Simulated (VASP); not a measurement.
Write the native input for VASP 6.6.1 that does the following.

```yaml
Task: single point
Functional: PBEsol
Potentials_or_basis: VASP PAW PBE potentials, release 64 (Cd, Te)
Cutoff: 520 eV
k_mesh: 1 × 1 × 6
Occupations: gaussian, width 0.05 eV
Spin: no spin polarisation
Dipole_correction: no
Further_INCAR_settings: LREAL = Auto; ALGO = Normal; EDIFF = 1e-06; NBANDS = 126
```

The structure of CdTe lies in POSCAR:

```
CdTe
1.0
   17.8000000000      0.0000000000      0.0000000000
    0.0000000000     18.1000000000      0.0000000000
    0.0000000000      0.0000000000      7.6850472435
Cd Te
12 12
Direct
    0.7350165952      0.5000000000      0.6723838614
    0.6175116887      0.7001682721      0.6724020992
    0.7035412127      0.6155632933      0.1724036126
    0.3824883113      0.7001682721      0.6724020992
    0.5000000000      0.7311239340      0.1723879324
    0.2649834048      0.5000000000      0.6723838614
    0.2964587873      0.6155632933      0.1724036126
    0.3824883113      0.2998317279      0.6724020992
    0.2964587873      0.3844367067      0.1724036126
    0.6175116887      0.2998317279      0.6724020992
    0.5000000000      0.2688760660      0.1723879324
    0.7035412127      0.3844367067      0.1724036126
    0.7390067419      0.6357027492      0.8276034692
    0.7759943523      0.5000000000      0.3276019386
    0.5000000000      0.7714184129      0.8276024898
    0.6379913597      0.7350465001      0.3276027079
    0.2609932581      0.6357027492      0.8276034692
    0.3620086403      0.7350465001      0.3276027079
    0.2609932581      0.3642972508      0.8276034692
    0.2240056477      0.5000000000      0.3276019386
    0.5000000000      0.2285815871      0.8276024898
    0.3620086403      0.2649534999      0.3276027079
    0.7390067419      0.3642972508      0.8276034692
    0.6379913597      0.2649534999      0.3276027079
```

One way to write it, as run:

INCAR

```
SYSTEM = CdTe
PREC = Accurate ; ENCUT = 520
EDIFF = 1E-6 ; ISMEAR = 0
SIGMA = 0.05 ; LREAL = Auto
LASPH = .TRUE. ; NELM = 80
ALGO = Normal ; ISIF = 2
LWAVE = .FALSE. ; LCHARG = .TRUE.
GGA = PS ; LELF = .TRUE.
LVHAR = .TRUE. ; NBANDS = 126
LUSENCCL = .FALSE.
```

KPOINTS

```
regular mesh
0
G
  1 1 6
  0 0 0
```

Potentials or basis: VASP PAW PBE potentials, release 64 (Cd, Te).

Launch:

```console
$ cat potpaw_PBE.64/Cd/POTCAR potpaw_PBE.64/Te/POTCAR > POTCAR
$ mpirun -np 1 vasp_std > vasp.out
```

It gave:

* Largest force: 0.034 eV/Å
* Band gap on the k mesh: 1.80 eV

Caveat: the PAW data sets were made with another functional, which shifts forces and pressure a little; spin-orbit coupling is left out, which moves the levels of the heavy elements.

It took 3.6 min on 1 × NVIDIA H100 80GB with 1 thread of Intel(R) Xeon(R) Platinum 8481C CPU @ 2.70GHz (Sapphire Rapids), with other jobs on the host, peak memory 2.6 GiB.
